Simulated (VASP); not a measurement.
# Sr in VASP: single point with BLYP

Aim: the single point of Sr with BLYP.

Everything below comes from runs of VASP 6.6.1. Logs are shortened: lines on timing, memory, paths and dates and some standing lists are left out, and cuts for length are marked.

**1. The cell of the first run**

The typed cell holds 2 atoms: a = 5.749 Å, b = 5.749 Å, c = 5.755 Å, α = 97.15°, β = 97.15°, γ = 138.66°.

**2. Single point, BLYP**

Input file INCAR:

```
PREC     = Accurate       # precision mode
ENCUT    = 520            # plane-wave cutoff, eV
EDIFF    = 1E-6           # SCF threshold, eV
ISMEAR   = -1             # smearing method
SIGMA    = 0.1            # smearing width, eV
LREAL    = F              # projectors in reciprocal space
LASPH    = T              # aspherical terms in the spheres
NELM     = 100            # most SCF steps
ALGO     = Normal         # electronic algorithm
ISIF     = 2              # what is computed and relaxed
LWAVE    = F              # write WAVECAR
LCHARG   = F              # write CHGCAR
GGA      = B5             # functional
ALDAX    = 1.0          
AGGAX    = 1.0          
AGGAC    = 1.0          
ALDAC    = 0.0          
NBANDS   = 17             # bands
```

Input file KPOINTS:

```
regular mesh
0
Gamma
  14 14 10
```

Input file POSCAR:

```
Sr
1.0
   -3.8034471550      3.8034330593      2.0292370964
    3.8034330593     -3.8034471550      2.0292370964
    3.8083619772      3.8083619772     -2.0292629127
Sr
2
Direct
    0.0000167151      0.9999832849      1.0000000000
    0.7499832849      0.2500167151      0.5000000000
```

Potentials or basis: VASP PAW PBE potentials, release 64 (Sr_sv).

Started as:

```console
> cat potpaw_PBE.64/Sr_sv/POTCAR > POTCAR
> mpirun -np 1 vasp_std > vasp.out
```

OUTCAR:

```text
PREC = Accurate
   ENCUT = 520
   EDIFF = 1E-6
   ISMEAR = -1
   LREAL = F
   LASPH = T
   NELM = 100
   ISIF = 2
   GGA = B5

 ion  position               nearest neighbor table
   1  0.000  1.000  0.000-   2 3.94   2 3.94   2 3.94   2 3.94   2 4.87   2 4.87   2 4.87   2 4.87

   2  0.750  0.250  0.500-   1 3.94   1 3.94   1 3.94   1 3.94   1 4.87   1 4.87   1 4.87   1 4.87

  LATTYP: Found a face centered orthorhombic cell.
 ALAT       =     4.0584741928
 B/A-ratio  =     2.6506890657
 C/A-ratio  =     2.6541142979

  Lattice vectors:

 A1 = (   7.6117950365,   0.0049148222,  -0.0000258163)
 A2 = (   3.8083478815,   3.8083478815,   2.0292112801)
 A3 = (   3.8034330593,  -3.8034471550,   2.0292370964)

Analysis of symmetry for initial positions (statically):
=====================================================================
 Subroutine PRICEL returns:
 Original cell was already a primitive cell.

 Routine SETGRP: Setting up the symmetry group for a
 face centered orthorhombic supercell.

 Subroutine GETGRP returns: Found  4 space group operations
 (whereof  2 operations were pure point group operations)
 out of a pool of  8 trial point group operations.

The static configuration has the point symmetry C_2 .
 The point group associated with its full space group is C_2h.

Analysis of symmetry for dynamics (positions and initial velocities):
=====================================================================
 Subroutine PRICEL returns:
 Original cell was already a primitive cell.

 Routine SETGRP: Setting up the symmetry group for a
 face centered orthorhombic supercell.

 Subroutine GETGRP returns: Found  4 space group operations
 (whereof  2 operations were pure point group operations)
 out of a pool of  8 trial point group operations.

The dynamic configuration has the point symmetry C_2 .
 The point group associated with its full space group is C_2h.

 Subroutine INISYM returns: Found  4 space group operations
 (whereof  2 operations are pure point group operations),
 and found     1 'primitive' translations

----------------------------------------------------------------------------------------

                                     Primitive cell

  volume of cell :     117.5728

  direct lattice vectors                    reciprocal lattice vectors
    -3.803447155  3.803433059  2.029237096    -0.000083992  0.131375946  0.246398475
     3.803433059 -3.803447155  2.029237096     0.131375946 -0.000083992  0.246398475
     3.808361977  3.808361977 -2.029262913     0.131290284  0.131290284  0.000000912

  length of vectors
     5.748923072  5.748923072  5.755445236     0.279234408  0.279234408  0.185672500

  position of ions in fractional coordinates (direct lattice)
     0.000016715  0.999983285  0.000000000
     0.749983285  0.250016715  0.500000000

  ion indices of the primitive-cell ions
   primitive index   ion index
                 1           1
                 2           2

----------------------------------------------------------------------------------------

 KPOINTS: regular mesh

Automatic generation of k-mesh.
 Grid dimensions read from file:
 generate k-points for:   14   14   10

 Generating k-lattice:

  Cartesian coordinates                     Fractional coordinates (reciprocal lattice)
    -0.000005999  0.009383996  0.017599891     0.071428571  0.000000000  0.000000000
     0.009383996 -0.000005999  0.017599891     0.000000000  0.071428571  0.000000000
     0.013129028  0.013129028  0.000000091    -0.000000000 -0.000000000  0.100000000

  Length of vectors
     0.019945315  0.019945315  0.018567250

  Shift w.r.t. Gamma in fractional coordinates (k-lattice)
     0.000000000  0.000000000  0.000000000

 -----------------------------------------------------------------------------
|                                                                             |
|           W    W    AA    RRRRR   N    N  II  N    N   GGGG   !!!           |
|           W    W   A  A   R    R  NN   N  II  NN   N  G    G  !!!           |
|           W    W  A    A  R    R  N N  N  II  N N  N  G       !!!           |
|           W WW W  AAAAAA  RRRRR   N  N N  II  N  N N  G  GGG   !            |
|           WW  WW  A    A  R   R   N   NN  II  N   NN  G    G                |
|           W    W  A    A  R    R  N    N  II  N    N   GGGG   !!!           |
|                                                                             |
|     Your reciprocal lattice and k-lattice belong to different lattice       |
|     classes:                                                                |
|                                                                             |
|        The reciprocal lattice is body-centered orthorhombic,                |
|        whereas your k-lattice is base-centered monoclinic.                  |
|                                                                             |
|     Results are often still useful ...                                      |
|                                                                             |
 -----------------------------------------------------------------------------

 WARNING: IBZKPT: internal override: KBLOWUP is changed to .FALSE.
      ... skipping the blow-up phase ...

 Subroutine IBZKPT returns following result:
 ===========================================

 Found    534 irreducible k-points:

 Following reciprocal coordinates:
            Coordinates               Weight
  0.000000  0.000000  0.000000      1.000000
  0.071429  0.000000  0.000000      4.000000
  0.142857  0.000000  0.000000      4.000000
  0.214286  0.000000 -0.000000      4.000000
  0.285714  0.000000  0.000000      4.000000
  0.357143  0.000000 -0.000000      4.000000
[... 16 lines left out ...]
  0.214286  0.142857 -0.000000      4.000000
  0.285714  0.142857  0.000000      4.000000
 [... further k-points ...]
   k-points           NKPTS =    534   k-points in BZ     NKDIM =    534   number of bands    NBANDS=     17
   number of dos      NEDOS =    301   number of ions     NIONS =      2
   total plane-waves  NPLWV = 110592
   dimension x,y,z NGX =    48 NGY =   48 NGZ =   48
   dimension x,y,z NGXF=    96 NGYF=   96 NGZF=   96
   ions per type =               2
   NGX,Y,Z   is equivalent  to a cutoff of  13.88, 13.88, 13.86 a.u.
   NGXF,Y,Z  is equivalent  to a cutoff of  27.76, 27.76, 27.73 a.u.
 SYSTEM =  unknown system
   PREC   = accura    normal or accurate (medium, high low for compatibility)
   ISTART =      0    job   : 0-new  1-cont  2-samecut
   ICHARG =      2    charge: 1-file 2-atom 10-const
   ISPIN  =      1    spin polarized calculation?
   LNONCOLLINEAR =      F non collinear calculations
   LSORBIT =      F    spin-orbit coupling
   LASPH  =      T    aspherical Exc in radial PAW
   ENCUT  =  520.0 eV  38.22 Ry    6.18 a.u.  10.69 10.69 10.70*2*pi/ulx,y,z
   NELM   =    100;   NELMIN=  2; NELMDL= -5     # of ELM steps
   EDIFF  = 0.1E-05   stopping-criterion for ELM
   LREAL  =      F    real-space projection
   EDIFFG = 0.1E-04   stopping-criterion for IOM
   NSW    =      0    number of steps for IOM
   IBRION =     -1    ionic relax: 0-MD 1-quasi-New 2-CG
   NFREE  =      0    steps in history (QN), initial steepest desc. (CG)
   ISIF   =      2    stress and relaxation
   ISYM   =      2    0-nonsym 1-usesym 2-fastsym
   POTIM  = 0.5000    time-step for ionic-motion
   TEBEG  =    0.0;   TEEND  =   0.0 temperature during run
   PSTRESS=    0.0 pullay stress
   NELECT =      20.0000    total number of electrons
   NUPDOWN=      -1.0000    fix difference up-down
   EMIN   =  10.00;   EMAX   =-10.00  energy-range for DOS
   EFERMI =   0.00;   METHOD = LEGACY
   ISMEAR =    -1;   SIGMA  =   0.10  broadening in eV -4-tet -1-fermi 0-gaus
   EFERMI_NEDOS =   21; number of points for ismear=-14 and -15
   IALGO  =     38    algorithm
   IMIX   =      4    mixing-type and parameters
     AMIX     =   0.40;   BMIX     =  1.00
     AMIX_MAG =   1.60;   BMIX_MAG =  1.00
  volume/ion in A,a.u.               =      58.79       396.71
  Fermi-wavevector in a.u.,A,eV,Ry     =   0.907088  1.714147 11.194982  0.822808
  Thomas-Fermi vector in A             =   2.030853
   LORBIT       =      0    0 simple, 1 ext, 2 COOP (PROOUT), +10 PAW based schemes
   GGA     = B5    functional components
   LHFCALC =     F    Hartree Fock is set to
   AEXX    =    0.0000 exact exchange contribution
   IVDW    =     0    specifies the selected vdW correction
   LEPSILON=     F    determine dielectric tensor
   LRPA    =     F    only Hartree local field effects (RPA)
 non-spin polarized calculation
  energy-cutoff  :      520.00
  volume of cell :      117.57
 maximum number of plane-waves:      3190
 NGX is ok and might be reduce to    48

 number of electron      20.0000000 magnetization

 Free energy of the ion-electron system (eV)
  ---------------------------------------------------
  ext. energy  EPLUGINS =         0.00000000
  ---------------------------------------------------
  free energy    TOTEN  =        -1.43131557 eV

  energy without entropy =       -1.31536709  energy(sigma->0) =       -1.37334133

 E-fermi :   1.7184     XC(G=0):  -6.6866

 val. band max:        1.7177045881   @ k =  -0.3571   0.0714   0.3000
 cond. band min:       1.7187496140   @ k =  -0.4286   0.3571   0.5000
 fundamental gap:      0.0010450259
 Fermi energy:         1.7183728545

 k-point     1 :       0.0000    0.0000    0.0000
  band No.  band energies     occupation
      1     -35.1536      2.00000
      2     -35.1256      2.00000
      3     -17.2803      2.00000
      4     -17.2797      2.00000
      5     -17.0948      2.00000
      6     -17.0922      2.00000
[... 9 lines left out ...]
     16       5.0195      0.00000
     17       5.0214      0.00000

 k-point     2 :       0.0714    0.0000    0.0000
  band No.  band energies     occupation
      1     -35.1528      2.00000
      2     -35.1254      2.00000
      3     -17.2792      2.00000
      4     -17.2764      2.00000
      5     -17.1051      2.00000
      6     -17.1009      2.00000
[... 9 lines left out ...]
     16       4.7082      0.00000
     17       4.7332      0.00000
[... 421 lines left out ...]
 k-point    24 :       0.2857    0.1429    0.0000
  band No.  band energies     occupation
      1     -35.1387      2.00000
      2     -35.1231      2.00000
      3     -17.2799      2.00000
      4     -17.2571      2.00000
      5     -17.2434      2.00000
      6     -17.2101      2.00000
[... 9 lines left out ...]
     16       4.1049      0.00000
     17       5.1187      0.00000

 [... further k-points ...]
[... 5 lines left out ...]
  --------------------------------------------------------------------------------------
  -------------------------------------------------------------------------------------
  Total       -0.0129760     -0.0129760     -0.0089949      0.0064224      0.0004412      0.0004412
  in kB       -0.1768258     -0.1768258     -0.1225743      0.0875189      0.0060122      0.0060122
  external PRESSURE =      -0.1587419 kB  Pullay stress =       0.0000000 kB

 VOLUME and BASIS-vectors are now :
 -----------------------------------------------------------------------------
  energy-cutoff  :      520.00
  volume of cell :      117.57
      direct lattice vectors                 reciprocal lattice vectors
    -3.803447155  3.803433059  2.029237096    -0.000083992  0.131375946  0.246398475
     3.803433059 -3.803447155  2.029237096     0.131375946 -0.000083992  0.246398475
     3.808361977  3.808361977 -2.029262913     0.131290284  0.131290284  0.000000912

 POSITION                                       TOTAL-FORCE (eV/Angst)
 -----------------------------------------------------------------------------------
      3.80331     -3.80332      2.02924         0.000423     -0.000423      0.000000
      0.00258      3.80577      1.01461        -0.000423      0.000423     -0.000000
 -----------------------------------------------------------------------------------
    total drift:                                0.000000      0.000000     -0.000000

  FREE ENERGIE OF THE ION-ELECTRON SYSTEM (eV)
  ---------------------------------------------------
  free  energy   TOTEN  =        -1.4313155738 eV

  energy  without entropy=       -1.3153670941  energy(sigma->0) =       -1.37334133
```

It took 28 min on 1 thread of Oxide Virtual Turin-like, shared host; peak memory 0.97 GiB.

What came out:

| Quantity | Value |
| --- | --- |
| Free energy | -1.4313 eV |
| Pressure | 0.0 GPa |
| Band gap on the k mesh | zero (bands 10 and 11 overlap by 0.61 eV) |

Caveat: the PAW data sets were made with another functional, which shifts forces and pressure a little.
